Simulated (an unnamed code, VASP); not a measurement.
**SrScS2: VASP beside the unnamed code**

File INCAR:

```
SYSTEM = SrScS2
PREC     = Accurate       ! precision mode
ENCUT    = 600            ! plane-wave cutoff, eV
EDIFF    = 1E-7           ! SCF threshold, eV
ISMEAR   = -1             ! smearing method
SIGMA    = 0.1            ! smearing width, eV
LREAL    = .FALSE.        ! projectors in reciprocal space
LASPH    = .TRUE.         ! aspherical terms in the spheres
NELM     = 60             ! most SCF steps
ALGO     = Normal         ! electronic algorithm
ISIF     = 3              ! what is computed and relaxed
LWAVE    = .FALSE.        ! write WAVECAR
LCHARG   = .FALSE.        ! write CHGCAR
GGA      = PE             ! functional
IBRION   = 2              ! ionic algorithm
NSW      = 60             ! ionic steps
EDIFFG   = -0.01          ! ionic threshold
```

KPOINTS

```
regular mesh
0
G
  4 4 2
  0 0 0
```

POSCAR

```
SrScS2
1.0
    4.2497350000      0.0000000000      0.0000000000
    0.0000000000      4.7821730000      0.0000000000
    0.0000000000      0.0000000000      9.4188190000
Sr Sc S
2 2 4
Direct
    0.2500000000      0.7500000000      0.3224500000
    0.7500000000      0.2500000000      0.6775500000
    0.7500000000      0.2500000000      0.0906000000
    0.2500000000      0.7500000000      0.9094000000
    0.7500000000      0.7500000000      0.0557000000
    0.2500000000      0.2500000000      0.9443000000
    0.7500000000      0.2500000000      0.3473000000
    0.2500000000      0.7500000000      0.6527000000
```

Input for the unnamed code:

```yaml
crystal:
  lattice:
    - [4.249735, 0.0, 0.0]
    - [0.0, 4.782173, 0.0]
    - [0.0, 0.0, 9.418819]
  atoms:
    - { symbol: Sr, position: [0.25, 0.75, 0.32245] }
    - { symbol: Sr, position: [0.75, 0.25, 0.67755] }
    - { symbol: Sc, position: [0.75, 0.25, 0.0906] }
    - { symbol: Sc, position: [0.25, 0.75, 0.9094] }
    - { symbol: S, position: [0.75, 0.75, 0.0557] }
    - { symbol: S, position: [0.25, 0.25, 0.9443] }
    - { symbol: S, position: [0.75, 0.25, 0.3473] }
    - { symbol: S, position: [0.25, 0.75, 0.6527] }
  symmetry: { tolerance: 0.0003 }
kpoints:
  mp_grid: { grid: [4, 4, 2], shift: [0, 0, 0] }
magnetization:
  spin_polarized: false
scf:
  occupations: { method: fermi_dirac }
  convergence: { dr2_threshold: 1.0e-08 }
hamiltonian:
  pseudopotentials: { kind: paw }
  xc: pbe
basis:
  ecutwfc: 420
output:
  forces: true
  stress: true
  eigenvalues: true
relax:
  max_steps: 40
  cell: {}
```

Alike in both runs: task relaxation of cell and atoms; functional PBE; k mesh 4 × 4 × 2; no spin polarisation.

```csv
,VASP,unnamed code
version,VASP 6.6.1,unnamed code
potentials or method,"VASP PAW PBE potentials, release 64 (Sr_sv, Sc_sv, S)",PAW plane waves
plane-wave cutoff (eV),600,420
occupations,"fermi-dirac, width 0.1 eV",fermi-dirac
valence electrons in the cell,66,66
```

The unnamed code gave:

```
gap on the k mesh at the Fermi level, each at its own relaxed structure (eV)  : none
relaxed volume (Å³/atom)                                                      : 23.56
relaxed length of the cell vector where the two differ most in proportion (Å) : 3.967
```

Question: Which values does VASP return?

Answer: gap on the k mesh at the Fermi level, each at its own relaxed structure (eV): none; relaxed volume (Å³/atom): 23.63; relaxed length of the cell vector where the two differ most in proportion (Å): 3.972.

A gap of «none» marks a metal or a gap that the smearing closes. The unnamed code's warnings: stress scf threshold loose.

The k mesh is coarse, so the values compare programs but aren't converged.

Run times:

- unnamed code: 46 s of wall time on 1 thread of an Intel Xeon 6975P-C (Granite Rapids), started by `dft run input.yaml --threads 1 --pin off --max-ram 2560MiB --backend cpu --events-out ev --progress --plain --runs-dir out`.

Each time is that of a single run on a host shared with other jobs, which can slow it. The unnamed code's time covers its whole relaxation, of 8 steps. The unnamed code was a development build. These times show the scale of the cost.
